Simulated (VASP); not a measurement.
# AlNi3 in VASP: notebook, part 2 of 4

VASP 6.6.1.

### Step 3. Single point, PBEsol, collinear spin, ferromagnetic start

This run uses another cell than the first one, of 10.74 Å³/atom.

INCAR reads:

```
SYSTEM = AlNi3
PREC     = Accurate       ! precision mode
ENCUT    = 520            ! plane-wave cutoff, eV
EDIFF    = 1E-6           ! SCF threshold, eV
ISMEAR   = 0              ! smearing method
SIGMA    = 0.1            ! smearing width, eV
LREAL    = .False.        ! projectors in reciprocal space
LASPH    = .True.         ! aspherical terms in the spheres
NELM     = 150            ! most SCF steps
ALGO     = Fast           ! electronic algorithm
ISIF     = 2              ! what is computed and relaxed
LWAVE    = .False.        ! write WAVECAR
LCHARG   = .True.         ! write CHGCAR
ISPIN    = 2              ! spin polarisation
MAGMOM   = 0 0.28 0.28 0.28 ! initial moments
LORBIT   = 11             ! projections on sites
LMAXMIX  = 4              ! l up to which the mixer works
GGA      = PS             ! functional
LELF     = .True.         ! ELF
LVHAR    = .True.       
NBANDS   = 28             ! bands
```

KPOINTS reads:

```
Automatic mesh
0
Gamma
  12 12 12
  0 0 0
```

POSCAR reads:

```
AlNi3
1.0
    3.5022212512      0.0000000000      0.0000000000
    0.0000000000      3.5022212512      0.0000000000
    0.0000000000      0.0000000000      3.5022212512
Al Ni
1 3
Direct
    0.0000000000      0.0000000000      0.0000000000
    0.0000000000      0.5000000000      0.5000000000
    0.5000000000      0.0000000000      0.5000000000
    0.5000000000      0.5000000000      0.0000000000
```

Potentials or basis: VASP PAW PBE potentials, release 64 (Al, Ni).

On the command line:

```console
cat potpaw_PBE.64/Al/POTCAR potpaw_PBE.64/Ni/POTCAR > POTCAR
mpirun -np 1 vasp_std > vasp.out
```

OUTCAR:

```text
SYSTEM = AlNi3
   PREC = Accurate
   ENCUT = 520
   EDIFF = 1E-6
   ISMEAR = 0
   LREAL = .False.
   LASPH = .True.
   NELM = 150
   ISIF = 2
   ISPIN = 2
   LORBIT = 11
   GGA = PS

 ion  position               nearest neighbor table
   1  0.000  0.000  0.000-   2 2.48   3 2.48   4 2.48   2 2.48   3 2.48   2 2.48   4 2.48   2 2.48
                             3 2.48   4 2.48   3 2.48   4 2.48
   2  0.000  0.500  0.500-   1 2.48   3 2.48   4 2.48   1 2.48   4 2.48   1 2.48   3 2.48   1 2.48
                             3 2.48   4 2.48   4 2.48   3 2.48
   3  0.500  0.000  0.500-   1 2.48   2 2.48   4 2.48   1 2.48   4 2.48   2 2.48   4 2.48   4 2.48
                             1 2.48   2 2.48   1 2.48   2 2.48
   4  0.500  0.500  0.000-   1 2.48   2 2.48   3 2.48   2 2.48   3 2.48   1 2.48   3 2.48   3 2.48
                             1 2.48   2 2.48   2 2.48   1 2.48

  LATTYP: Found a simple cubic cell.
 ALAT       =     3.5022212512

  Lattice vectors:

 A1 = (   3.5022212512,   0.0000000000,   0.0000000000)
 A2 = (   0.0000000000,   3.5022212512,   0.0000000000)
 A3 = (   0.0000000000,   0.0000000000,   3.5022212512)

Analysis of symmetry for initial positions (statically):
=====================================================================
 Subroutine PRICEL returns:
 Original cell was already a primitive cell.

 Routine SETGRP: Setting up the symmetry group for a
 simple cubic supercell.

 Subroutine GETGRP returns: Found 48 space group operations
 (whereof 48 operations were pure point group operations)
 out of a pool of 48 trial point group operations.

The static configuration has the point symmetry O_h .

Analysis of symmetry for dynamics (positions and initial velocities):
=====================================================================
 Subroutine PRICEL returns:
 Original cell was already a primitive cell.

 Routine SETGRP: Setting up the symmetry group for a
 simple cubic supercell.

 Subroutine GETGRP returns: Found 48 space group operations
 (whereof 48 operations were pure point group operations)
 out of a pool of 48 trial point group operations.

[... 172 lines left out ...]
 fundamental gap:      0.0147859863
 Fermi energy:        10.0142585992

 spin component 1

 k-point     1 :       0.0000    0.0000    0.0000
  band No.  band energies     occupation
      1      -0.2839      1.00000
      2       5.4312      1.00000
      3       6.1293      1.00000
      4       6.1293      1.00000
      5       6.5116      1.00000
      6       6.5116      1.00000
[... 733 lines left out ...]
     27      23.8206      0.00000
     28      24.1852      0.00000

 [... further k-points ...]

 spin component 2

 k-point     1 :       0.0000    0.0000    0.0000
  band No.  band energies     occupation
      1      -0.3036      1.00000
      2       5.5155      1.00000
      3       6.2673      1.00000
      4       6.2673      1.00000
      5       6.7599      1.00000
      6       6.7599      1.00000
[... 733 lines left out ...]
     27      23.8065      0.00000
     28      24.2027      0.00000

 [... further k-points ...]

------------------------ aborting loop because EDIFF is reached ----------------------------------------

  FORCE on cell =-STRESS in cart. coord.  units (eV):
  Direction    XX          YY          ZZ          XY          YZ          ZX
  --------------------------------------------------------------------------------------
  -------------------------------------------------------------------------------------
  Total        0.8298348      0.8298348      0.8298348     -0.0000000     -0.0000000      0.0000000
  in kB       30.9507737     30.9507737     30.9507737     -0.0000000     -0.0000000      0.0000000
  external PRESSURE =      30.9507737 kB  Pullay stress =       0.0000000 kB

 VOLUME and BASIS-vectors are now :
 -----------------------------------------------------------------------------
  energy-cutoff  :      520.00
  volume of cell :       42.96
      direct lattice vectors                 reciprocal lattice vectors
     3.502221251  0.000000000  0.000000000     0.285533074  0.000000000  0.000000000
     0.000000000  3.502221251  0.000000000     0.000000000  0.285533074  0.000000000
     0.000000000  0.000000000  3.502221251     0.000000000  0.000000000  0.285533074

 POSITION                                       TOTAL-FORCE (eV/Angst)
 -----------------------------------------------------------------------------------
      0.00000      0.00000      0.00000         0.000000      0.000000      0.000000
      0.00000      1.75111      1.75111         0.000000      0.000000      0.000000
      1.75111      0.00000      1.75111         0.000000      0.000000      0.000000
      1.75111      1.75111      0.00000         0.000000      0.000000      0.000000
 -----------------------------------------------------------------------------------
    total drift:                                0.000000      0.000000      0.000000

  FREE ENERGIE OF THE ION-ELECTRON SYSTEM (eV)
  ---------------------------------------------------
  free  energy   TOTEN  =       -24.2942198109 eV

  energy  without entropy=      -24.2768904624  energy(sigma->0) =      -24.28555514

 total charge

# of ion       s       p       d       tot
------------------------------------------
    1        0.412   0.412   0.000   0.824
    2        0.519   0.567   8.405   9.491
    3        0.519   0.567   8.405   9.491
    4        0.519   0.567   8.405   9.491
--------------------------------------------------
tot          1.968   2.112  25.216  29.296

 magnetization (x)

# of ion       s       p       d       tot
------------------------------------------
    1       -0.001  -0.007   0.000  -0.008
    2       -0.003  -0.008   0.239   0.228
    3       -0.003  -0.008   0.239   0.228
    4       -0.003  -0.008   0.239   0.228
--------------------------------------------------
tot         -0.009  -0.033   0.718   0.677
```

It took 1.9 min on 1 thread of Intel Xeon 6975P-C (Granite Rapids), shared host; peak memory 0.27 GiB.

What came out:

```
Free energy                                           : -24.2942 eV
Pressure                                              : 3.1 GPa
Net moment                                            : 0.65 μB per cell
Site moments                                          : Al -0.01; Ni +0.23 μB
Valence electrons inside the program's atomic spheres : Al 0.82; Ni 9.49
```

Caveat: the cell stands under pressure; the PAW data sets were made with another functional, which shifts forces and pressure a little.

### Step 4. Single point, PBEsol, collinear spin, ferromagnetic start

This run uses another cell than the first one, of 11.06 Å³/atom.

INCAR reads:

```
SYSTEM = AlNi3
  PREC = Accurate
  ENCUT = 520
  EDIFF = 1E-7
  ISMEAR = 0
  SIGMA = 0.1
  LREAL = .FALSE.
  LASPH = .TRUE.
  NELM = 150
  ALGO = Normal
  ISIF = 2
  LWAVE = .FALSE.
  LCHARG = .FALSE.
  ISPIN = 2
  MAGMOM = 0 0.28 0.28 0.28
  LORBIT = 11
  LMAXMIX = 4
  GGA = PS
  NBANDS = 28
```

KPOINTS reads:

```
Automatic mesh
0
G
  12 12 12
  0 0 0
```

POSCAR reads:

```
AlNi3
1.0
    3.5368567955      0.0000000000      0.0000000000
    0.0000000000      3.5368567955      0.0000000000
    0.0000000000      0.0000000000      3.5368567955
Al Ni
1 3
Direct
    0.0000000000      0.0000000000      0.0000000000
    0.0000000000      0.5000000000      0.5000000000
    0.5000000000      0.0000000000      0.5000000000
    0.5000000000      0.5000000000      0.0000000000
```

Potentials or basis: VASP PAW PBE potentials, release 64 (Al, Ni).

On the command line:

```console
cat potpaw_PBE.64/Al/POTCAR potpaw_PBE.64/Ni/POTCAR > POTCAR
mpirun -np 1 vasp_std > vasp.out
```

OUTCAR:

```text
SYSTEM = AlNi3
   PREC = Accurate
   ENCUT = 520
   EDIFF = 1E-7
   ISMEAR = 0
   LREAL = .FALSE.
   LASPH = .TRUE.
   NELM = 150
   ISIF = 2
   ISPIN = 2
   LORBIT = 11
   GGA = PS

 ion  position               nearest neighbor table
   1  0.000  0.000  0.000-   2 2.50   3 2.50   4 2.50   2 2.50   3 2.50   2 2.50   4 2.50   2 2.50
                             3 2.50   4 2.50   3 2.50   4 2.50
   2  0.000  0.500  0.500-   1 2.50   3 2.50   4 2.50   1 2.50   4 2.50   1 2.50   3 2.50   1 2.50
                             3 2.50   4 2.50   4 2.50   3 2.50
   3  0.500  0.000  0.500-   1 2.50   2 2.50   4 2.50   1 2.50   4 2.50   2 2.50   4 2.50   4 2.50
                             1 2.50   2 2.50   1 2.50   2 2.50
   4  0.500  0.500  0.000-   1 2.50   2 2.50   3 2.50   2 2.50   3 2.50   1 2.50   3 2.50   3 2.50
                             1 2.50   2 2.50   2 2.50   1 2.50

  LATTYP: Found a simple cubic cell.
 ALAT       =     3.5368567955

  Lattice vectors:

 A1 = (   3.5368567955,   0.0000000000,   0.0000000000)
 A2 = (   0.0000000000,   3.5368567955,   0.0000000000)
 A3 = (   0.0000000000,   0.0000000000,   3.5368567955)

Analysis of symmetry for initial positions (statically):
[... 1699 lines left out ...]
  --------------------------------------------------------------------------------------
  -------------------------------------------------------------------------------------
  Total       -0.7831888     -0.7831888     -0.7831888      0.0000000      0.0000000     -0.0000000
  in kB      -28.3612011    -28.3612011    -28.3612011      0.0000000      0.0000000     -0.0000000
  external PRESSURE =     -28.3612011 kB  Pullay stress =       0.0000000 kB

 VOLUME and BASIS-vectors are now :
 -----------------------------------------------------------------------------
  energy-cutoff  :      520.00
  volume of cell :       44.24
      direct lattice vectors                 reciprocal lattice vectors
     3.536856795  0.000000000  0.000000000     0.282736921  0.000000000  0.000000000
     0.000000000  3.536856795  0.000000000     0.000000000  0.282736921  0.000000000
     0.000000000  0.000000000  3.536856795     0.000000000  0.000000000  0.282736921

 POSITION                                       TOTAL-FORCE (eV/Angst)
 -----------------------------------------------------------------------------------
      0.00000      0.00000      0.00000         0.000000      0.000000      0.000000
      0.00000      1.76843      1.76843         0.000000      0.000000      0.000000
      1.76843      0.00000      1.76843         0.000000      0.000000      0.000000
      1.76843      1.76843      0.00000         0.000000      0.000000      0.000000
 -----------------------------------------------------------------------------------
    total drift:                                0.000000      0.000000      0.000000

  FREE ENERGIE OF THE ION-ELECTRON SYSTEM (eV)
  ---------------------------------------------------
  free  energy   TOTEN  =       -24.2946507128 eV

  energy  without entropy=      -24.2772864420  energy(sigma->0) =      -24.28596858

 total charge

# of ion       s       p       d       tot
------------------------------------------
    1        0.408   0.399   0.000   0.807
    2        0.505   0.539   8.390   9.434
    3        0.505   0.539   8.390   9.434
    4        0.505   0.539   8.390   9.434
--------------------------------------------------
tot          1.923   2.015  25.170  29.108

 magnetization (x)

# of ion       s       p       d       tot
------------------------------------------
    1       -0.001  -0.007   0.000  -0.008
    2       -0.003  -0.009   0.249   0.237
    3       -0.003  -0.009   0.249   0.237
    4       -0.003  -0.009   0.249   0.237
--------------------------------------------------
tot         -0.009  -0.033   0.746   0.704
```

OSZICAR:

```text
N       E                     dE             d eps       ncg     rms          rms(c)
DAV:   1     0.194958118769E+03    0.19496E+03   -0.13629E+04  9592   0.150E+03
DAV:   2    -0.161480993047E+02   -0.21111E+03   -0.19514E+03  9436   0.296E+02
DAV:   3    -0.289298894354E+02   -0.12782E+02   -0.11900E+02 10420   0.907E+01
[... 10 lines left out ...]
DAV:  14    -0.242946491801E+02   -0.21744E-03   -0.35990E-04 11692   0.308E-01    0.263E-02
DAV:  15    -0.242946454160E+02    0.37640E-05   -0.19117E-05 11312   0.418E-02    0.275E-02
DAV:  16    -0.242946482153E+02   -0.27993E-05   -0.12265E-06 10536   0.176E-02    0.226E-02
DAV:  17    -0.242946496915E+02   -0.14762E-05   -0.70212E-06 11672   0.473E-02    0.973E-03
DAV:  18    -0.242946506271E+02   -0.93560E-06   -0.91234E-07 10952   0.151E-02    0.272E-03
DAV:  19    -0.242946507128E+02   -0.85771E-07   -0.70301E-08  5280   0.473E-03
   1 F= -.24294651E+02 E0= -.24285969E+02  d E =-.173643E-01  mag=     0.6697
```

stdout:

```text
POSCAR found type information on POSCAR AlNi
 POSCAR found :  2 types and       4 ions
 scaLAPACK will be used
 -----------------------------------------------------------------------------
|                                                                             |
|                                                                             |
|     You enforced a specific xc type in the INCAR file but a different       |
|     I HOPE YOU KNOW WHAT YOU ARE DOING!                                     |
|                                                                             |
 -----------------------------------------------------------------------------

 LDA part: xc-table for (Slater+PW92), standard interpolation
 POSCAR, INCAR and KPOINTS ok, starting setup
 FFT: planning ... GRIDC
 FFT: planning ... GRID_SOFT
 FFT: planning ... GRID
 WAVECAR not read
 entering main loop
```

Run time: 1.8 min. Hardware: 1 thread of Intel Xeon 6975P-C (Granite Rapids), shared host; peak memory 0.27 GiB.

Results:

* Free energy: -24.2947 eV
* Pressure: -2.8 GPa
* Net moment: 0.67 μB per cell
* Site moments: Al -0.01; Ni +0.24 μB
* Valence electrons inside the program's atomic spheres: Al 0.81; Ni 9.43

Levels at points of the mesh, in eV from the Fermi level:
Spin up:
```tsv
k point	band 15	band 16	band 17	band 18	band 19	band 20
(0.00, 0.00, 0.00)	-0.05	-0.05	0.87	0.87	0.87	6.66
(0.50, 0.00, 0.00)	-1.05	-0.49	-0.05	5.61	5.61	5.63
(0.50, 0.50, 0.00)	-0.98	-0.97	-0.57	0.88	0.88	8.24
(0.50, 0.50, 0.50)	-1.07	-0.23	-0.23	-0.23	-0.23	3.54
```
Spin down:
| k point | band 14 | band 15 | band 16 | band 17 | band 18 | band 19 |
| --- | --- | --- | --- | --- | --- | --- |
| (0.00, 0.00, 0.00) | 0.34 | 0.34 | 0.34 | 0.84 | 0.84 | 0.84 |
| (0.50, 0.00, 0.00) | -0.95 | -0.83 | -0.30 | 0.34 | 5.66 | 5.66 |
| (0.50, 0.50, 0.00) | -1.08 | -0.78 | -0.62 | -0.44 | 1.15 | 1.15 |
| (0.50, 0.50, 0.50) | -0.89 | -0.89 | -0.24 | 0.10 | 0.10 | 0.10 |

Caveat: the PAW data sets were made with another functional, which shifts forces and pressure a little.

[end of part 2 of 4]
